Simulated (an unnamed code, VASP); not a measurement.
## Two plane-wave programs on Zn2CdSe3

File INCAR:

```
SYSTEM = Zn2CdSe3
  PREC = Accurate
  ENCUT = 500
  EDIFF = 1E-7
  ISMEAR = 0
  SIGMA = 0.1
  LREAL = .FALSE.
  LASPH = .TRUE.
  NELM = 120
  ALGO = Normal
  ISIF = 3
  LWAVE = .FALSE.
  LCHARG = .FALSE.
  GGA = PE
  IBRION = 2
  NSW = 80
  EDIFFG = -0.025
  GGA_COMPAT = .FALSE.
  NELMIN = 4
```

File KPOINTS:

```
Automatic mesh
0
G
  6 6 1
  0 0 0
```

The input POSCAR:

```
Zn2CdSe3
1.0
    4.1264841502     -0.0512689813      0.0342109859
   -2.1076423153      3.6648167933      0.0123161290
    0.1696346200      0.1684553774     20.5142015389
Zn Cd Se
4 2 6
Direct
    0.3286333789      0.6585826774      0.9967994891
    0.3326894170      0.6530439550      0.3393415154
    0.6669521000      0.3565331549      0.5019234821
    0.6490498793      0.3325911547      0.8376992397
    0.3428442024      0.6629351626      0.6707838695
    0.6647320131      0.3334357378      0.1710719286
    0.3186828857      0.6552533094      0.1163951603
    0.3419865780      0.6680185164      0.4575107413
    0.3244764276      0.6479919064      0.7969612445
    0.6669329272      0.3407139841      0.3001484402
    0.6923031174      0.3487455022      0.6193843855
    0.6707170734      0.3421549392      0.9619805037
```

Input for the unnamed code:

```yaml
crystal:
  lattice:
    - [4.1264841502, -0.0512689813, 0.0342109859]
    - [-2.1076423153, 3.6648167933, 0.012316129]
    - [0.16963462, 0.1684553774, 20.5142015389]
  atoms:
    - { symbol: Zn, position: [0.3286333789, 0.6585826774, 0.9967994891] }
    - { symbol: Zn, position: [0.332689417, 0.653043955, 0.3393415154] }
    - { symbol: Zn, position: [0.6669521, 0.3565331549, 0.5019234821] }
    - { symbol: Zn, position: [0.6490498793, 0.3325911547, 0.8376992397] }
    - { symbol: Cd, position: [0.3428442024, 0.6629351626, 0.6707838695] }
    - { symbol: Cd, position: [0.6647320131, 0.3334357378, 0.1710719286] }
    - { symbol: Se, position: [0.3186828857, 0.6552533094, 0.1163951603] }
    - { symbol: Se, position: [0.341986578, 0.6680185164, 0.4575107413] }
    - { symbol: Se, position: [0.3244764276, 0.6479919064, 0.7969612445] }
    - { symbol: Se, position: [0.6669329272, 0.3407139841, 0.3001484402] }
    - { symbol: Se, position: [0.6923031174, 0.3487455022, 0.6193843855] }
    - { symbol: Se, position: [0.6707170734, 0.3421549392, 0.9619805037] }
basis:
  ecutwfc: 420
kpoints:
  mp_grid: { grid: [6, 6, 1] }
hamiltonian:
  xc: pbe
scf:
  occupations: { method: gaussian, width: 0.1 }
  lower_state_search: "off"
output:
  forces: true
  stress: true
  eigenvalues: true
relax:
  adjacent_minimum: "off"
  f_tol: 0.025
  max_steps: 60
  cell: { stress_tol: 0.25 }
```

Change from the starting cell: cell x1, atoms moved at random (sigma 0.05 Å) and cell strained at random (1.5 %), then relaxed without symmetry.

Alike in both runs: task relaxation of cell and atoms; functional PBE; k mesh 6 × 6 × 1; occupations gaussian, width 0.1 eV; no spin polarisation.

|  | VASP | unnamed code |
| --- | --- | --- |
| version | VASP 6.6.1 | unnamed code |
| potentials or method | VASP PAW PBE potentials, release 64 (Zn, Cd, Se) | scalar-relativistic, plane waves, PAW |
| plane-wave cutoff (eV) | 500 | 420 |
| valence electrons in the cell | 108 | 184 |

The unnamed code gave:

```
gap on the k mesh at the Fermi level, each at its own relaxed structure (eV)  : 0.73
relaxed volume (Å³/atom)                                                      : 25.55
relaxed length of the cell vector where the two differ most in proportion (Å) : 4.147
```

Problem. Which values does VASP return?

Solution. gap on the k mesh at the Fermi level, each at its own relaxed structure (eV): 0.71; relaxed volume (Å³/atom): 25.67; relaxed length of the cell vector where the two differ most in proportion (Å): 4.154.

VASP's potentials hold 108 valence electrons a cell and the unnamed code's 184, so a difference there can come from the potentials and not from the codes.

How long it took:

|  | unnamed code | VASP |
| --- | --- | --- |
| wall time | 79 s | not given |
| run on | 4 threads | 1 core |
| processor | Intel Xeon Platinum 8375C (Ice Lake) | Intel Xeon Platinum 8259CL (Skylake/Cascade Lake) |
| launch command | `dft run input.yaml --threads 4 --pin off --max-ram 8192MiB --backend cpu --events-out ev --progress --plain --runs-dir out` | `mpirun -np 1 vasp_std > vasp.out` |

Each run was timed once on a shared host, so it is rough. The unnamed code's time covers its whole relaxation, of 5 steps. The unnamed code was a development build.
